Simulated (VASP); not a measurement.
Write the native input for VASP 6.6.1 that does the following.

```
Task                   : relaxation of cell and atoms
Functional             : PBE
Potentials or basis    : VASP PAW PBE potentials, release 64 (Si, W_sv)
Cutoff                 : 600 eV
k mesh                 : 18 × 18 × 18
Occupations            : gaussian, width 0.1 eV
Spin                   : no spin polarisation
Target pressure        : 25 GPa
Dipole correction      : no
Further INCAR settings : ALGO = Normal; EDIFF = 1e-06; IBRION = 2; EDIFFG = -0.008; NSW = 70; ISIF = 3
```

The structure of Si2W lies in POSCAR:

```
Si2W
1.0
   -1.5615485146      1.5615485146      3.8187442469
    1.5615485146     -1.5615485146      3.8187442469
    1.5615485146      1.5615485146     -3.8187442469
Si W
2 1
Direct
    0.3338196028      0.3338196028      0.0000000000
    0.6661803972      0.6661803972      0.0000000000
    0.0000000000      0.0000000000      0.0000000000
```

One way to write it, as run:

INCAR

```
ALGO     = Normal         # electronic algorithm
EDIFF    = 1E-6           # SCF threshold, eV
EDIFFG   = -0.008         # ionic threshold
ENCUT    = 600            # plane-wave cutoff, eV
GGA      = PE             # functional
IBRION   = 2              # ionic algorithm
ISIF     = 3              # what is computed and relaxed
ISMEAR   = 0              # smearing method
LASPH    = T              # aspherical terms in the spheres
LCHARG   = F              # write CHGCAR
LREAL    = F              # projectors in reciprocal space
LWAVE    = F              # write WAVECAR
NELM     = 60             # most SCF steps
NSW      = 70             # ionic steps
PREC     = Accurate       # precision mode
PSTRESS  = 250.0        
SIGMA    = 0.1            # smearing width, eV
```

KPOINTS

```
k-points
0
Gamma
  18 18 18
```

Potentials or basis: VASP PAW PBE potentials, release 64 (Si, W_sv).

Launch:

```console
$ cat potpaw_PBE.64/Si/POTCAR potpaw_PBE.64/W_sv/POTCAR > POTCAR
$ mpirun -np 1 vasp_std > vasp.out
```

Results of the run:

The relaxed volume is 12.46 Å³/atom, the relaxed cell is a = 4.422 Å, b = 4.422 Å, c = 4.422 Å, α = 138.63°, β = 138.63°, γ = 59.94° and the space group after relaxing (to 0.1 Å) is I4/mmm (No. 139). The energy change on relaxing (the run minimises the enthalpy) is -7.2 meV/atom, the ionic steps are 7 and the pressure after relaxing is 25.0 GPa. The largest force after relaxing is 0.007 eV/Å and the band gap on the k mesh is zero (bands 11 and 12 overlap by 1.50 eV).

Caveat: the cell is relaxed towards a set pressure, so the run minimises the enthalpy, not the energy; spin-orbit coupling is left out, which moves the levels of the heavy elements.

Run time: 16 min on 1 thread of AMD EPYC 9R45 96-Core Processor (Zen 5), with other jobs on the host, peak memory 0.44 GiB.
